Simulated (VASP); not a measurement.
Crystal: P.

```xyz
8
Lattice="-0.0253 -0.0157 2.4320 5.7299 0.0575 -0.0606 0.1150 11.4412 -0.0749" Properties=species:S:1:pos:R:3 pbc="T T T"
P     4.0654    5.7761   -0.0649
P     4.0310    0.1000    0.0081
P     1.6982    5.7369   -0.1013
P     1.7342    0.0515    0.0035
P     0.1028    4.0151   -0.0487
P     0.0965    9.7109   -0.0310
P     0.0161    1.7007   -0.1420
P     0.0604    7.3471    0.0304
```

```yaml
Program: VASP 6.6.1
Task: relaxation of cell and atoms
Functional: PBE
Potentials_or_basis: VASP PAW PBE potentials, release 64 (P)
Cutoff: 600 eV
k_mesh: 8 × 4 × 2
Occupations: gaussian, width 0.2 eV
Spin: no spin polarisation
```

At the start: pressure -0.5 GPa; volume 19.92 Å³/atom.

Problem. Where does the relaxation end?

Solution. Over 25 steps the energy falls by 21.7 meV/atom and the volume is 19.55 Å³/atom (-1.9 %); space group P1 (No. 1, to 0.1 Å) before, Cmmm (No. 65, to 0.1 Å).

The path:
| step | energy change (eV) | largest force (eV/Å) | pressure (GPa) | volume (Å³) |
| --- | --- | --- | --- | --- |
| 1 | 0.0000 | 0.6382 | -0.55 | 159.39 |
| 2 | -0.0830 | 0.4375 | -0.03 | 157.80 |
| 3 | -0.0865 | 0.4069 | 0.14 | 157.36 |
| 4 | -0.1315 | 0.2485 | 0.11 | 157.04 |
| 5 | -0.1409 | 0.1514 | 0.13 | 156.80 |
| 6 | -0.1506 | 0.0909 | -0.01 | 157.18 |
| 7 | -0.1541 | 0.0886 | -0.15 | 157.56 |
| 8 | -0.1565 | 0.0580 | 0.05 | 157.04 |
| 9 | -0.1575 | 0.0511 | 0.27 | 156.46 |
| 10 | -0.1592 | 0.0389 | 0.17 | 156.73 |
| 11 | -0.1608 | 0.0680 | -0.09 | 157.42 |
| 12 | -0.1608 | 0.0596 | -0.06 | 157.31 |
| 13 | -0.1621 | 0.0573 | -0.04 | 157.28 |
| 14 | -0.1638 | 0.0775 | -0.01 | 157.20 |
| 15 | -0.1640 | 0.0889 | 0.01 | 157.16 |
| 16 | -0.1653 | 0.0779 | 0.01 | 157.15 |
| 17 | -0.1675 | 0.0868 | -0.01 | 157.12 |
| 18 | -0.1675 | 0.1481 | -0.04 | 157.03 |
| 19 | -0.1682 | 0.1182 | -0.02 | 157.08 |
| 20 | -0.1697 | 0.0949 | -0.01 | 157.04 |
| 21 | -0.1709 | 0.0621 | 0.00 | 156.96 |
| 22 | -0.1722 | 0.0493 | -0.03 | 156.93 |
| 23 | -0.1728 | 0.0699 | -0.07 | 156.88 |
| 24 | -0.1734 | 0.0471 | 0.00 | 156.68 |
| 25 | -0.1738 | 0.0208 | 0.10 | 156.37 |

Final structure:
```
CELL_PARAMETERS angstrom
-0.00019 0.00080 2.39872
5.71866 0.34380 0.00137
0.68730 11.44059 0.00655
ATOMIC_POSITIONS crystal
P 0.00050 0.69588 0.50505
P 0.99983 0.69824 0.00575
P 0.99976 0.30145 0.49534
P 0.99990 0.30429 0.99374
P 0.00011 0.00792 0.34851
P 0.00005 0.01307 0.84852
P 0.00059 0.98949 0.15138
P 0.99926 0.98968 0.65171
```

The PBE cell relaxation behind this (8 atoms in its input) took 26 min (wall time) on one MPI rank of Intel Xeon Platinum 8488C (Sapphire Rapids). Command: `mpirun -np 1 vasp_std > vasp.out`. The host was shared, so the time is rough.
